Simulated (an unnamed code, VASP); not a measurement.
**Cu4Mo in VASP and in the unnamed code**

```
CELL_PARAMETERS angstrom
-2.06773 2.06773 3.78824
2.06773 -2.06773 3.78824
2.06773 2.06773 -3.78824
ATOMIC_POSITIONS crystal
Cu 0.74815 0.74815 0.00000
Cu 0.50000 0.00000 0.50000
Cu 0.00000 0.50000 0.50000
Cu 0.25185 0.25185 0.00000
Mo 0.00000 0.00000 0.00000
```

Change from the starting cell: species swapped into the PbF4 type (I4/mmm, No. 139).

Alike in both runs: task relaxation of cell and atoms; functional PBE; k mesh 6 × 6 × 6; occupations gaussian, width 0.1 eV; no spin polarisation.

```csv
,VASP,unnamed code
version,VASP 6.6.1,unnamed code
potentials or method,"VASP PAW PBE potentials, release 64 (Cu, Mo_sv), cutoff 600 eV","scalar-relativistic, plane waves, PAW"
valence electrons in the cell,58,90
```

The unnamed code gave:

| Quantity | Value |
| --- | --- |
| gap on the k mesh at the Fermi level, each at its own relaxed structure (eV) | none |
| relaxed volume (Å³/atom) | 16.17 |
| relaxed cell length with the largest relative difference (Å) | 4.917 |

**Question.** Estimate VASP's values.

**Answer.** gap on the k mesh at the Fermi level, each at its own relaxed structure (eV): none; relaxed volume (Å³/atom): 16.18; relaxed cell length with the largest relative difference (Å): 4.919.

A gap of «none» marks a metal or a gap that the smearing closes. VASP's potentials hold 58 valence electrons a cell and the unnamed code's 90, so a difference there can come from the potentials and not from the codes.

Noted on VASP's run: the volume moved by over 15 %.

Time and hardware:

- unnamed code: 176 s of wall time on 1 thread of an Intel Xeon at 2.5 GHz (Skylake/Cascade Lake), started by `dft run input.yaml --threads 1 --pin off --max-ram 2560MiB --backend cpu --events-out ev --progress --plain --runs-dir out`.

Each run was timed once on a host shared with other jobs, which can slow it. The unnamed code's time covers its whole relaxation, of 12 steps. The unnamed code was a development build. These times show the scale of the cost.
